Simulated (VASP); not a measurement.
# CoCu2SnTe4 (I-42m) in VASP: single point with r2SCAN

Aim: the single point of CoCu2SnTe4 with r2SCAN.

Program: VASP 6.6.1. These are calculated values, not measurements. Logs are shortened: lines on timing, memory, paths and dates and some standing lists are left out, and cuts for length are marked.

### 1 The cell of the first run

It takes space group I-42m (No. 121, tetragonal). The conventional cell has a = 5.938 Å, b = 5.938 Å, c = 11.873 Å, α = 90.00°, β = 90.00°, γ = 90.00°. Within 3.5 Å of Sn (site symmetry -42m) lie 4 Te at 2.68 Å. Co (site symmetry -42m) has 4 Te at 2.58 Å within 3.4 Å. Within 3.3 Å of Te (site symmetry m) lie 2 Cu at 2.52 Å and 1 Co at 2.58 Å and 1 Sn at 2.68 Å. Cu (site symmetry -4) has 4 Te at 2.52 Å within 3.3 Å.

### 2 Single point, r2SCAN

POSCAR reads:

```
CoCu2SnTe4
1.0
    0.0000000000      5.9376970000      0.0000000000
    5.9376970000      0.0000000000      0.0000000000
    2.9688490000      2.9688490000     -5.9364870000
Sn Co Te Cu
1 1 4 2
Direct
    0.5000000000      0.5000000000      0.0000000000
    0.0000000000      0.0000000000      0.0000000000
    0.3753000000      0.3753000000      0.7336000000
    0.6247000000      0.1089000000      0.2664000000
    0.8911000000      0.8911000000      0.7336000000
    0.1089000000      0.6247000000      0.2664000000
    0.7500000000      0.2500000000      0.5000000000
    0.2500000000      0.7500000000      0.5000000000
```

INCAR.step1 reads:

```
PREC = Accurate
ENCUT = 520
ISMEAR = -5
SIGMA = 0.1
LREAL = F
LASPH = T
NELM = 100
NBANDS = 44
GGA = PE
ALGO = Normal
EDIFF = 1E-4
LWAVE = T
LCHARG = F
```

INCAR.step2 reads:

```
PREC = Accurate
ENCUT = 520
EDIFF = 1E-6
ISMEAR = -5
SIGMA = 0.1
LREAL = F
LASPH = T
NELM = 100
ALGO = Normal
ISIF = 2
LWAVE = F
LCHARG = F
METAGGA = R2SCAN
LMIXTAU = T
NBANDS = 44
ISTART = 1
```

KPOINTS reads:

```
regular mesh
0
Gamma
  5 5 5
```

Potentials or basis: VASP PAW PBE potentials, release 64 (Sn_d, Co, Te, Cu).

Started as:

```console
$ cat potpaw_PBE.64/Sn_d/POTCAR potpaw_PBE.64/Co/POTCAR potpaw_PBE.64/Te/POTCAR potpaw_PBE.64/Cu/POTCAR > POTCAR
$ cp INCAR.step1 INCAR
$ mpirun -np 1 vasp_std > vasp.out
$ cp INCAR.step2 INCAR
$ mpirun -np 1 vasp_std > vasp.out
```

OUTCAR:

```text
PREC = Accurate
   ENCUT = 520
   EDIFF = 1E-6
   ISMEAR = -5
   LREAL = F
   LASPH = T
   NELM = 100
   ISIF = 2
   METAGGA = R2SCAN
   ISTART = 1

 ion  position               nearest neighbor table
   1  0.500  0.500  0.000-   5 2.68   4 2.68   6 2.68   3 2.68
   2  0.000  0.000  0.000-   3 2.58   4 2.58   6 2.58   5 2.58
   3  0.375  0.375  0.734-   7 2.52   8 2.52   2 2.58   1 2.68
   4  0.625  0.109  0.266-   8 2.52   7 2.52   2 2.58   1 2.68
   5  0.891  0.891  0.734-   7 2.52   8 2.52   2 2.58   1 2.68
   6  0.109  0.625  0.266-   7 2.52   8 2.52   2 2.58   1 2.68
   7  0.750  0.250  0.500-   6 2.52   3 2.52   5 2.52   4 2.52
   8  0.250  0.750  0.500-   4 2.52   3 2.52   5 2.52   6 2.52

  LATTYP: Found a body centered tetragonal cell.
 ALAT       =     5.9376970000
 C/A-ratio  =     1.9995924346

  Lattice vectors:

 A1 = (  -2.9688490000,   2.9688480000,   5.9364870000)
 A2 = (   2.9688480000,  -2.9688490000,   5.9364870000)
 A3 = (   2.9688490000,   2.9688490000,  -5.9364870000)

Analysis of symmetry for initial positions (statically):
=====================================================================
 Subroutine PRICEL returns:
 Original cell was already a primitive cell.

 Routine SETGRP: Setting up the symmetry group for a
 body centered tetragonal supercell.

 Subroutine GETGRP returns: Found  8 space group operations
 (whereof  8 operations were pure point group operations)
 out of a pool of 16 trial point group operations.

The static configuration has the point symmetry D_2d.

Analysis of symmetry for dynamics (positions and initial velocities):
=====================================================================
 Subroutine PRICEL returns:
 Original cell was already a primitive cell.

 Routine SETGRP: Setting up the symmetry group for a
 body centered tetragonal supercell.

 Subroutine GETGRP returns: Found  8 space group operations
 (whereof  8 operations were pure point group operations)
 out of a pool of 16 trial point group operations.

The dynamic configuration has the point symmetry D_2d.

 Subroutine INISYM returns: Found  8 space group operations
 (whereof  8 operations are pure point group operations),
 and found     1 'primitive' translations

----------------------------------------------------------------------------------------

                                     Primitive cell

  volume of cell :     209.2982

  direct lattice vectors                    reciprocal lattice vectors
     0.000000000  5.937697000  0.000000000     0.000000000  0.168415465  0.084224910
     5.937697000  0.000000000  0.000000000     0.168415465  0.000000000  0.084224910
     2.968849000  2.968849000 -5.936487000     0.000000000  0.000000000 -0.168449792

  length of vectors
     5.937697000  5.937697000  7.271176430     0.188301897  0.188301897  0.168449792

  position of ions in fractional coordinates (direct lattice)
     0.500000000  0.500000000  0.000000000
     0.000000000  0.000000000  0.000000000
     0.375300000  0.375300000  0.733600000
     0.624700000  0.108900000  0.266400000
     0.891100000  0.891100000  0.733600000
     0.108900000  0.624700000  0.266400000
     0.750000000  0.250000000  0.500000000
     0.250000000  0.750000000  0.500000000

  ion indices of the primitive-cell ions
   primitive index   ion index
                 1           1
                 2           2
                 3           3
                 4           4
                 5           5
                 6           6
                 7           7
                 8           8

----------------------------------------------------------------------------------------

 KPOINTS: regular mesh

Automatic generation of k-mesh.
 Grid dimensions read from file:
 generate k-points for:    5    5    5

 Generating k-lattice:

  Cartesian coordinates                     Fractional coordinates (reciprocal lattice)
     0.000000000  0.033683093  0.016844982     0.200000000  0.000000000 -0.000000000
     0.033683093  0.000000000  0.016844982     0.000000000  0.200000000 -0.000000000
     0.000000000  0.000000000 -0.033689958     0.000000000  0.000000000  0.200000000

  Length of vectors
     0.037660379  0.037660379  0.033689958

  Shift w.r.t. Gamma in fractional coordinates (k-lattice)
     0.000000000  0.000000000  0.000000000

 TETIRR: Found    161 inequivalent tetrahedra from      750

 Subroutine IBZKPT returns following result:
 ===========================================

 Found     18 irreducible k-points:

 Following reciprocal coordinates:
            Coordinates               Weight
  0.000000  0.000000  0.000000      1.000000
  0.200000  0.000000  0.000000      8.000000
  0.400000  0.000000  0.000000      8.000000
  0.200000  0.200000  0.000000      8.000000
  0.400000  0.200000  0.000000     16.000000
 -0.400000  0.200000 -0.000000     16.000000
[... 10 lines left out ...]
  0.000000  0.000000  0.400000      2.000000
 -0.200000  0.000000  0.400000      4.000000
   k-points           NKPTS =     18   k-points in BZ     NKDIM =     18   number of bands    NBANDS=     44
   number of dos      NEDOS =    301   number of ions     NIONS =      8
   total plane-waves  NPLWV = 124416
   dimension x,y,z NGX =    48 NGY =   48 NGZ =   54
   dimension x,y,z NGXF=    96 NGYF=   96 NGZF=  108
   ions per type =               1   1   4   2
   NGX,Y,Z   is equivalent  to a cutoff of  13.44, 13.44, 12.35 a.u.
   NGXF,Y,Z  is equivalent  to a cutoff of  26.88, 26.88, 24.69 a.u.
 SYSTEM =  unknown system
   PREC   = accura    normal or accurate (medium, high low for compatibility)
   ISTART =      1    job   : 0-new  1-cont  2-samecut
   ICHARG =      0    charge: 1-file 2-atom 10-const
   ISPIN  =      1    spin polarized calculation?
   LNONCOLLINEAR =      F non collinear calculations
   LSORBIT =      F    spin-orbit coupling
   LASPH  =      T    aspherical Exc in radial PAW
   ENCUT  =  520.0 eV  38.22 Ry    6.18 a.u.  11.04 11.04 13.52*2*pi/ulx,y,z
   NELM   =    100;   NELMIN=  2; NELMDL=  0     # of ELM steps
   EDIFF  = 0.1E-05   stopping-criterion for ELM
   LREAL  =      F    real-space projection
   EDIFFG = 0.1E-04   stopping-criterion for IOM
   NSW    =      0    number of steps for IOM
   IBRION =     -1    ionic relax: 0-MD 1-quasi-New 2-CG
   NFREE  =      0    steps in history (QN), initial steepest desc. (CG)
   ISIF   =      2    stress and relaxation
   ISYM   =      2    0-nonsym 1-usesym 2-fastsym
   POTIM  = 0.5000    time-step for ionic-motion
   TEBEG  =    0.0;   TEEND  =   0.0 temperature during run
   PSTRESS=    0.0 pullay stress
   NELECT =      69.0000    total number of electrons
   NUPDOWN=      -1.0000    fix difference up-down
   EMIN   =  10.00;   EMAX   =-10.00  energy-range for DOS
   EFERMI =   0.00;   METHOD = LEGACY
   ISMEAR =    -5;   SIGMA  =   0.10  broadening in eV -4-tet -1-fermi 0-gaus
   EFERMI_NEDOS =   21; number of points for ismear=-14 and -15
   IALGO  =     38    algorithm
   IMIX   =      4    mixing-type and parameters
     AMIX     =   0.40;   BMIX     =  1.00
     AMIX_MAG =   1.60;   BMIX_MAG =  1.00
  volume/ion in A,a.u.               =      26.16       176.55
  Fermi-wavevector in a.u.,A,eV,Ry     =   1.130931  2.137149 17.401910  1.279004
  Thomas-Fermi vector in A             =   2.267628
   LORBIT       =      0    0 simple, 1 ext, 2 COOP (PROOUT), +10 PAW based schemes
   METAGGA = R2SCAN    functional components
   LHFCALC =     F    Hartree Fock is set to
   AEXX    =    0.0000 exact exchange contribution
   IVDW    =     0    specifies the selected vdW correction
   LEPSILON=     F    determine dielectric tensor
   LRPA    =     F    only Hartree local field effects (RPA)
 non-spin polarized calculation
 Fermi weights with tetrahedron method with Bloechl corrections
  energy-cutoff  :      520.00
  volume of cell :      209.30
 maximum number of plane-waves:      5662
 NGX is ok and might be reduce to    48
   NGX = 23   NGY = 23   NGZ = 27

 number of electron      68.9999996 magnetization

 Free energy of the ion-electron system (eV)
  ---------------------------------------------------
  ext. energy  EPLUGINS =         0.00000000
  ---------------------------------------------------
  free energy    TOTEN  =      -161.04757608 eV

  energy without entropy =     -161.04757608  energy(sigma->0) =     -161.04757608

 E-fermi :   5.9635     XC(G=0): -10.0656

 val. band max:        5.9371346470   @ k =   0.2000   0.0000   0.0000
 cond. band min:       5.9201545727   @ k =   0.0000   0.0000   0.4000
 fundamental gap:     -0.0169800742
 Fermi energy:         5.9635195155

 k-point     1 :       0.0000    0.0000    0.0000
  band No.  band energies     occupation
      1     -16.9845      2.00000
      2     -16.9844      2.00000
      3     -16.9811      2.00000
      4     -16.9102      2.00000
      5     -16.9072      2.00000
      6      -7.6217      2.00000
[... 36 lines left out ...]
     43      10.8941      0.00000
     44      11.0731      0.00000

 k-point     2 :       0.2000    0.0000    0.0000
  band No.  band energies     occupation
      1     -16.9845      2.00000
      2     -16.9845      2.00000
      3     -16.9811      2.00000
      4     -16.9101      2.00000
      5     -16.9072      2.00000
      6      -7.4825      2.00000
[... 36 lines left out ...]
     43      10.6974      0.00000
     44      10.8263      0.00000

 k-point     3 :       0.4000    0.0000    0.0000
  band No.  band energies     occupation
      1     -16.9846      2.00000
      2     -16.9845      2.00000
      3     -16.9812      2.00000
      4     -16.9100      2.00000
      5     -16.9071      2.00000
      6      -7.1307      2.00000
[... 694 lines left out ...]
     43       9.7476      0.00000
     44      10.2023      0.00000

 k-point    18 :      -0.2000    0.0000    0.4000
  band No.  band energies     occupation
      1     -16.9845      2.00000
      2     -16.9844      2.00000
      3     -16.9811      2.00000
      4     -16.9101      2.00000
      5     -16.9071      2.00000
      6      -6.9860      2.00000
[... 36 lines left out ...]
     43      10.2705      0.00000
     44      10.4887      0.00000

------------------------ aborting loop because EDIFF is reached ----------------------------------------

  FORCE on cell =-STRESS in cart. coord.  units (eV):
  Direction    XX          YY          ZZ          XY          YZ          ZX
  --------------------------------------------------------------------------------------
  -------------------------------------------------------------------------------------
  Total        3.7080309      3.7080309      3.1222721      0.0000000     -0.0000003     -0.0000003
  in kB       28.3849634     28.3849634     23.9009823      0.0000000     -0.0000020     -0.0000020
  external PRESSURE =      26.8903031 kB  Pullay stress =       0.0000000 kB

 VOLUME and BASIS-vectors are now :
 -----------------------------------------------------------------------------
  energy-cutoff  :      520.00
  volume of cell :      209.30
      direct lattice vectors                 reciprocal lattice vectors
     0.000000000  5.937697000  0.000000000     0.000000000  0.168415465  0.084224910
     5.937697000  0.000000000  0.000000000     0.168415465  0.000000000  0.084224910
     2.968849000  2.968849000 -5.936487000     0.000000000  0.000000000 -0.168449792

 POSITION                                       TOTAL-FORCE (eV/Angst)
 -----------------------------------------------------------------------------------
      2.96885      2.96885      0.00000        -0.000000      0.000000      0.000000
      0.00000      0.00000      0.00000        -0.000000      0.000000      0.000000
      4.40637      4.40637     -4.35501        -1.132902     -1.132902     -0.067012
      1.43752      4.50018     -1.58148        -1.132902      1.132902      0.067012
      7.46903      7.46903     -4.35501         1.132902      1.132902     -0.067012
      4.50018      1.43752     -1.58148         1.132902     -1.132902      0.067012
      2.96885      5.93770     -2.96824        -0.000000      0.000000      0.000000
      5.93770      2.96885     -2.96824        -0.000000      0.000000      0.000000
 -----------------------------------------------------------------------------------
    total drift:                                0.000063      0.000063      0.000062

  FREE ENERGIE OF THE ION-ELECTRON SYSTEM (eV)
  ---------------------------------------------------
  free  energy   TOTEN  =      -161.0475760754 eV

  energy  without entropy=     -161.0475760754  energy(sigma->0) =     -161.04757608
```

Wall time 22 min (1 thread of AMD EPYC 7R43 (Zen 3), shared host); peak memory 0.44 GiB.

Results:

| Item | Value |
| --- | --- |
| Free energy | -161.0476 eV |
| Pressure | 2.7 GPa |
| Largest force | 1.604 eV/Å |
| Band gap on the k mesh | zero (an odd number of electrons rules out a gap without spin polarisation) |

Forces in eV/Å, atoms in the order of the input:
```
Sn   0.000  0.000  0.000
Co   0.000  0.000  0.000
Te  -1.133 -1.133 -0.067
Te  -1.133  1.133  0.067
Te   1.133  1.133 -0.067
Te   1.133 -1.133  0.067
Cu   0.000  0.000  0.000
Cu   0.000  0.000  0.000
```

Caveat: the PAW data sets were made with another functional, which shifts forces and pressure a little; spin-orbit coupling is left out, which moves the levels of the heavy elements; the run has no spin polarisation; tetrahedron occupations give inexact forces and stress in metals. Spin polarisation is off, so any magnetic state and its effect on volume and gap are missing.
